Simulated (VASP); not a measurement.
# Cu16NO in VASP: notebook

Cu16NO is run at these levels: PBEsol; tasks: single point.

All numbers are computed with VASP 6.6.1; they aren't measurements. Logs are shortened: lines on timing, memory, paths and dates and some standing lists are left out, and cuts for length are marked.

**1. The cell of the first run**

The cell holds a slab with vacuum, 18 atoms: a = 5.105 Å, b = 5.105 Å, c = 17.253 Å, α = 90.00°, β = 90.00°, γ = 60.00°.

**2. Single point, PBEsol**

INCAR reads:

```
SYSTEM = Cu16NO
PREC = Accurate
ENCUT = 610
EDIFF = 1E-6
ISMEAR = -1
SIGMA = 0.1
LREAL = Auto
LASPH = .TRUE.
NELM = 120
ALGO = Normal
ISIF = 2
LWAVE = .FALSE.
LCHARG = .FALSE.
GGA = PS
NBANDS = 172
GGA_COMPAT = .FALSE.
NELMDL = -8
```

KPOINTS reads:

```
Automatic mesh
0
G
  3 3 1
  0 0 0
```

POSCAR reads:

```
Cu16NO
1.0
    5.1053110000      0.0000000000      0.0000000000
    2.5526550000      4.4213290000      0.0000000000
    0.0000000000      0.0000000000     17.2527030000
Cu N O
16 1 1
Direct
    0.0000000000      0.0000000000      0.0579619321
    0.5000087164      0.0000000000      0.0579619321
   -0.0000094012      0.5000080293      0.0579619321
    0.4999993152      0.5000080293      0.0579619321
    0.1279467955      0.1606530525      0.1690923445
    0.6633487650      0.1396186531      0.1866606062
    0.1759256059      0.6614074637      0.1673534866
    0.7015008544      0.6358947728      0.1729931826
   -0.1645051214      0.3074641132      0.2842742960
    0.2795241704      0.2891664475      0.3059114853
   -0.1452655446      0.8161799314      0.3067461371
    0.3286209432      0.8103671995      0.2886678105
   -0.0546364624      0.0537621154      0.4125266632
    0.5025317858     -0.0123718457      0.4080404097
   -0.0025042288      0.5439767093      0.4322742935
    0.4844632667      0.5066349959      0.3946396110
    0.1136562229      0.1994196768      0.4867643059
    0.1410799353      0.2346353325      0.5549217418
```

Potentials or basis: VASP PAW PBE potentials, release 64 (Cu_sv_GW, N, O).

Run with:

```
$ cat potpaw_PBE.64/Cu_sv_GW/POTCAR potpaw_PBE.64/N/POTCAR potpaw_PBE.64/O/POTCAR > POTCAR
$ mpirun -np 1 vasp_std > vasp.out
```

OUTCAR:

```text
SYSTEM = Cu16NO
   PREC = Accurate
   ENCUT = 610
   EDIFF = 1E-6
   ISMEAR = -1
   LREAL = Auto
   LASPH = .TRUE.
   NELM = 120
   ISIF = 2
   GGA = PS
   NELMDL = -8

 ion  position               nearest neighbor table
   1  0.000  0.000  0.058-   5 2.30   7 2.41   2 2.55   4 2.55   3 2.55   3 2.55   4 2.55   2 2.55

   2  0.500  0.000  0.058-   5 2.53   3 2.55   1 2.55   4 2.55   4 2.55   1 2.55   3 2.55   8 2.56
                             6 2.59
   3  1.000  0.500  0.058-   8 2.38   7 2.41   5 2.44   2 2.55   4 2.55   1 2.55   1 2.55   4 2.55
                             2 2.55
   4  0.500  0.500  0.058-   7 2.37   8 2.49   3 2.55   1 2.55   2 2.55   2 2.55   1 2.55   3 2.55
[... 5 lines left out ...]
   7  0.176  0.661  0.167-   4 2.37   3 2.41   1 2.41   5 2.44  12 2.48   8 2.49   6 2.56   6 2.60
                             8 2.62
   8  0.702  0.636  0.173-   5 2.31   3 2.38   9 2.41   4 2.49   6 2.49   7 2.49   2 2.56  12 2.59
                             7 2.62   6 2.65
   9  0.835  0.307  0.284-  10 2.25   6 2.26   5 2.37   8 2.41  16 2.46  13 2.48  11 2.49  12 2.53
                            12 2.58
  10  0.280  0.289  0.306-  14 2.24   9 2.25  12 2.35  16 2.42  11 2.47  15 2.58   5 2.67
  11  0.855  0.816  0.307-  14 2.34  13 2.36  12 2.42  10 2.47  15 2.48   9 2.49   6 2.52
  12  0.329  0.810  0.289-  16 2.27  10 2.35  11 2.42   7 2.48   9 2.53   9 2.58  14 2.58   5 2.58
                             8 2.59
  13  0.945  0.054  0.413-  17 1.89  16 2.35  11 2.36  14 2.45   9 2.48  15 2.50
  14  0.503  0.988  0.408-  17 2.19  10 2.24  11 2.34  15 2.44  13 2.45  16 2.51  12 2.58  16 2.62

  15  0.997  0.544  0.432-  17 1.81  14 2.44  11 2.48  16 2.48  13 2.50  10 2.58
  16  0.484  0.507  0.395-  12 2.27  13 2.35  10 2.42   9 2.46  15 2.48  14 2.51  14 2.62
  17  0.114  0.199  0.487-  18 1.21  15 1.81  13 1.89  14 2.19
  18  0.141  0.235  0.555-  17 1.21

  LATTYP: Found a hexagonal cell.
 ALAT       =     5.1053107325
 C/A-ratio  =     3.3793639416

  Lattice vectors:

 A1 = (  -2.5526550000,  -4.4213290000,   0.0000000000)
 A2 = (   5.1053110000,   0.0000000000,   0.0000000000)
 A3 = (   0.0000000000,   0.0000000000,  17.2527030000)

Analysis of symmetry for initial positions (statically):
=====================================================================
 Subroutine PRICEL returns:
 Original cell was already a primitive cell.

 Routine SETGRP: Setting up the symmetry group for a
 hexagonal supercell.

 Subroutine GETGRP returns: Found  1 space group operations
 (whereof  1 operations were pure point group operations)
 out of a pool of 24 trial point group operations.

[... 132 lines left out ...]
   ISIF   =      2    stress and relaxation
   ISYM   =      2    0-nonsym 1-usesym 2-fastsym
   POTIM  = 0.5000    time-step for ionic-motion
   TEBEG  =    0.0;   TEEND  =   0.0 temperature during run
   PSTRESS=    0.0 pullay stress
   NELECT =     315.0000    total number of electrons
   NUPDOWN=      -1.0000    fix difference up-down
   EMIN   =  10.00;   EMAX   =-10.00  energy-range for DOS
   EFERMI =   0.00;   METHOD = LEGACY
   ISMEAR =    -1;   SIGMA  =   0.10  broadening in eV -4-tet -1-fermi 0-gaus
   EFERMI_NEDOS =   21; number of points for ismear=-14 and -15
   IALGO  =     38    algorithm
   IMIX   =      4    mixing-type and parameters
     AMIX     =   0.40;   BMIX     =  1.00
     AMIX_MAG =   1.60;   BMIX_MAG =  1.00
  volume/ion in A,a.u.               =      21.64       146.00
  Fermi-wavevector in a.u.,A,eV,Ry     =   1.525343  2.882481 31.656300  2.326672
  Thomas-Fermi vector in A             =   2.633527
   LORBIT       =      0    0 simple, 1 ext, 2 COOP (PROOUT), +10 PAW based schemes
   GGA     = PS    functional components
   LHFCALC =     F    Hartree Fock is set to
   AEXX    =    0.0000 exact exchange contribution
   IVDW    =     0    specifies the selected vdW correction
   LEPSILON=     F    determine dielectric tensor
   LRPA    =     F    only Hartree local field effects (RPA)
 non-spin polarized calculation
  energy-cutoff  :      610.00
  volume of cell :      389.43
 maximum number of plane-waves:     13347
 NGX is ok and might be reduce to    42

 number of electron     314.9999969 magnetization

 Free energy of the ion-electron system (eV)
  ---------------------------------------------------
  ext. energy  EPLUGINS =         0.00000000
  ---------------------------------------------------
  free energy    TOTEN  =       -77.74434261 eV

  energy without entropy =      -77.45470737  energy(sigma->0) =      -77.59952499

 E-fermi :   1.4226     XC(G=0):  -7.9559

 val. band max:        1.3967341919   @ k =  -0.3333   0.3333   0.0000
 cond. band min:       1.4362720399   @ k =   0.3333   0.3333   0.0000
 fundamental gap:      0.0395378480
 Fermi energy:         1.4225660726

 k-point     1 :       0.0000    0.0000    0.0000
  band No.  band energies     occupation
      1    -111.2106      2.00000
      2    -111.1717      2.00000
      3    -110.8950      2.00000
      4    -110.8858      2.00000
      5    -110.8702      2.00000
      6    -110.8659      2.00000
[... 849 lines left out ...]
    168       5.4142      0.00000
    169       5.7470      0.00000
 [bands above 169 left out]

------------------------ aborting loop because EDIFF is reached ----------------------------------------

  FORCE on cell =-STRESS in cart. coord.  units (eV):
  Direction    XX          YY          ZZ          XY          YZ          ZX
  --------------------------------------------------------------------------------------
  -------------------------------------------------------------------------------------
  Total       -7.9610752     -5.3066867      1.6097377      0.1633408     -2.3960186      1.8514352
  in kB      -32.7529275    -21.8324184      6.6226760      0.6720059     -9.8575409      7.6170520
  external PRESSURE =     -15.9875566 kB  Pullay stress =       0.0000000 kB

 VOLUME and BASIS-vectors are now :
 -----------------------------------------------------------------------------
  energy-cutoff  :      610.00
  volume of cell :      389.43
      direct lattice vectors                 reciprocal lattice vectors
     5.105311000  0.000000000  0.000000000     0.195874453 -0.113088147  0.000000000
     2.552655000  4.421329000  0.000000000     0.000000000  0.226176337  0.000000000
     0.000000000  0.000000000 17.252703000     0.000000000  0.000000000  0.057961932

 POSITION                                       TOTAL-FORCE (eV/Angst)
 -----------------------------------------------------------------------------------
      0.00000      0.00000      1.00000        -0.408517      0.021319     -0.610316
      2.55270      0.00000      1.00000         0.046951      0.012517      0.285948
      6.38161      2.21070      1.00000         0.033513     -0.076699     -0.602755
      3.82900      2.21070      1.00000         0.138584     -0.273503     -0.094309
      1.06330      0.71030      2.91730         1.594078     -0.526733      0.640226
      3.74300      0.61730      3.22040        -1.063549      0.017769     -0.976609
[... 10 lines left out ...]
      1.08930      0.88170      8.39800         0.157843     -0.736045     -0.456068
      1.31920      1.03740      9.57390        -0.057332     -0.312712      1.133734
 -----------------------------------------------------------------------------------
    total drift:                                0.001298      0.003278     -0.016783

  FREE ENERGIE OF THE ION-ELECTRON SYSTEM (eV)
  ---------------------------------------------------
  free  energy   TOTEN  =       -77.7443426142 eV

  energy  without entropy=      -77.4547073700  energy(sigma->0) =      -77.59952499
```

stdout:

```text
POSCAR found type information on POSCAR CuN O
 POSCAR found :  3 types and      18 ions
 scaLAPACK will be used
 -----------------------------------------------------------------------------
|                                                                             |
|                                                                             |
|     You enforced a specific xc type in the INCAR file but a different       |
|     I HOPE YOU KNOW WHAT YOU ARE DOING!                                     |
|                                                                             |
 -----------------------------------------------------------------------------

 LDA part: xc-table for (Slater+PW92), standard interpolation
 POSCAR, INCAR and KPOINTS ok, starting setup
 FFT: planning ... GRIDC
 FFT: planning ... GRID_SOFT
 FFT: planning ... GRID
 WAVECAR not read
 entering main loop
```

Run time: 38 min. Hardware: 1 thread of Intel Xeon Platinum 8375C at 2.90GHz (Ice Lake), shared host; peak memory 0.74 GiB.

Results:

```
Free energy            : -77.7443 eV
Largest force          : 2.386 eV/Å
Band gap on the k mesh : zero (an odd number of electrons rules out a gap without spin polarisation)
```

Forces on the atoms (eV/Å):
```
Cu  -0.409  0.021 -0.610
Cu   0.047  0.013  0.286
Cu   0.034 -0.077 -0.603
Cu   0.139 -0.274 -0.094
Cu   1.594 -0.527  0.640
Cu  -1.064  0.018 -0.977
Cu  -0.138 -0.522  1.151
Cu  -0.781  1.079  0.478
Cu  -0.664  0.720  0.932
Cu   1.465  1.053 -1.561
Cu  -0.544 -0.403 -0.990
Cu   0.193 -0.063 -0.911
Cu   0.838 -0.639  0.424
Cu  -0.587 -0.068  1.454
Cu  -0.126  0.560 -1.113
Cu  -0.097  0.157  0.816
N    0.158 -0.736 -0.456
O   -0.057 -0.313  1.134
```

Caveat: the k points lie up to 0.47 Å⁻¹ apart, too coarse for converged energies and pressures of a metal; the standard files for N, O and F lose accuracy on very short bonds; the atoms stand as in a frame of molecular dynamics; there is no dipole correction, which matters where the two faces differ; the PAW data sets were made with another functional, which shifts forces and pressure a little. With open d or f shells a metallic result of PBEsol can be an artefact of self-interaction; +U or a hybrid may open a gap.

**3. Single point, PBEsol**

INCAR reads:

```
SYSTEM = Cu16NO
PREC = Accurate ; ENCUT = 610
EDIFF = 1E-6 ; ISMEAR = -1
SIGMA = 0.1 ; LREAL = Auto
LASPH = .True. ; NELM = 120
ALGO = Normal ; ISIF = 2
LWAVE = .False. ; LCHARG = .False.
GGA = PS ; NBANDS = 172
GGA_COMPAT = .False. ; NELMDL = -8
```

KPOINTS reads:

```
Automatic mesh
0
Gamma
  3 3 1
  0 0 0
```

POSCAR reads:

```
Cu16NO
1.0
    5.1053110000      0.0000000000      0.0000000000
    2.5526550000      4.4213290000      0.0000000000
    0.0000000000      0.0000000000     17.2527030000
Cu N O
16 1 1
Direct
    0.0000000000      0.0000000000      0.0579619321
    0.5000087164      0.0000000000      0.0579619321
   -0.0000094012      0.5000080293      0.0579619321
    0.4999993152      0.5000080293      0.0579619321
    0.1402353012      0.1412471228      0.1708601835
    0.6529584298      0.1435541214      0.1848116205
    0.1772189865      0.6536496153      0.1693589694
    0.7115622195      0.6251740144      0.1720831802
   -0.1696166759      0.3013121168      0.2860711159
    0.2868880637      0.2959065023      0.3042537740
   -0.1351527245      0.8068840839      0.3057028223
    0.3204943284      0.8044866148      0.2854914966
   -0.0358451572      0.0431318276      0.4152740588
    0.4848271561     -0.0046592326      0.4154711294
    0.0046860307      0.5496537353      0.4282343468
    0.4856500397      0.5060243198      0.3914401123
    0.0848724646      0.2035134685      0.4923866133
    0.1207049622      0.2190517828      0.5613207391
```

Potentials or basis: VASP PAW PBE potentials, release 64 (Cu_sv_GW, N, O).

Run with:

```
$ cat potpaw_PBE.64/Cu_sv_GW/POTCAR potpaw_PBE.64/N/POTCAR potpaw_PBE.64/O/POTCAR > POTCAR
$ mpirun -np 1 vasp_std > vasp.out
```

Wall time 39 min (1 thread of AMD EPYC 7R43 (Zen 3), shared host); peak memory 0.68 GiB.

The run converged. Its results:

```
Free energy            : -78.1306 eV
Largest force          : 1.524 eV/Å
Band gap on the k mesh : zero (an odd number of electrons rules out a gap without spin polarisation)
```

Forces on the atoms (eV/Å):
```
Cu  -0.399 -0.017 -0.454
Cu   0.035 -0.021  0.251
Cu   0.103 -0.191 -0.548
Cu   0.080 -0.239 -0.062
Cu   1.348 -0.071  0.493
Cu  -0.659 -0.147 -0.730
Cu  -0.259 -0.516  0.668
Cu  -0.863  1.007  0.685
Cu  -0.057  0.574  0.515
Cu   0.790 -0.022 -1.304
Cu  -1.255  0.158 -0.550
Cu   0.920  0.362 -0.460
Cu  -0.055 -0.479 -0.214
Cu   0.038 -0.029  0.292
Cu  -0.613 -0.510 -0.079
Cu   0.226  0.048  1.337
N    0.841  0.272 -0.057
O   -0.223 -0.180  0.217
```

Levels at points of the mesh, in eV from the Fermi level:
```tsv
k point	band 156	band 157	band 158	band 159	band 160	band 161
(0.00, 0.00, 0.00)	-0.15	0.00	0.14	0.48	0.73	0.87
```

Caveat: the k points lie up to 0.47 Å⁻¹ apart, too coarse for converged energies and pressures of a metal; the standard files for N, O and F lose accuracy on very short bonds; the atoms stand as in a frame of molecular dynamics; there is no dipole correction, which matters where the two faces differ; the PAW data sets were made with another functional, which shifts forces and pressure a little.

The gap in the log of VASP goes by the Fermi energy; the results here count the filled bands.